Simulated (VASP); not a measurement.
A run of VASP 6.6.1 is set up as follows.

Contents of INCAR:

```
PREC = Accurate
ENCUT = 600
EDIFF = 1E-8
ISMEAR = 0
SIGMA = 0.05
LREAL = F
LASPH = T
NELM = 120
ALGO = Normal
ISIF = 2
LWAVE = F
LCHARG = F
GGA = PE
IBRION = 8
NSW = 1
GGA_COMPAT = F
```

The input KPOINTS:

```
regular mesh
0
Gamma
  8 8 8
```

POSCAR

```
Cu2O
1.0
    4.2982410557      0.0000000000      0.0000000000
    0.0000000000      4.2982410557      0.0000000000
    0.0000000000      0.0000000000      4.2982410557
Cu O
4 2
Direct
    0.2500000000      0.2500000000      0.2500000000
    0.2500000000      0.7500000000      0.7500000000
    0.7500000000      0.7500000000      0.2500000000
    0.7500000000      0.2500000000      0.7500000000
    0.0000000000      0.0000000000      0.0000000000
    0.5000000000      0.5000000000      0.5000000000
```

Potentials or basis: VASP PAW PBE potentials, release 64 (Cu, O).

Run with:

```bash
$ cat potpaw_PBE.64/Cu/POTCAR potpaw_PBE.64/O/POTCAR > POTCAR
$ mpirun -np 1 vasp_std > vasp.out
```

Problem. Predict the highest phonon frequency at Γ, LO-TO splitting left out.

Solution. 617 cm⁻¹.

Phonon frequencies in cm⁻¹ (negative: imaginary):
```tsv
q point	frequencies
(0.000, 0.000, 0.000)	0 0 0 70 70 70 85 85 145 145 145 343 503 503 503 617 617 617
```

Time and hardware: the PBE phonon run behind this took 34 min on one MPI rank of AMD EPYC 9755. The host was shared with other jobs.
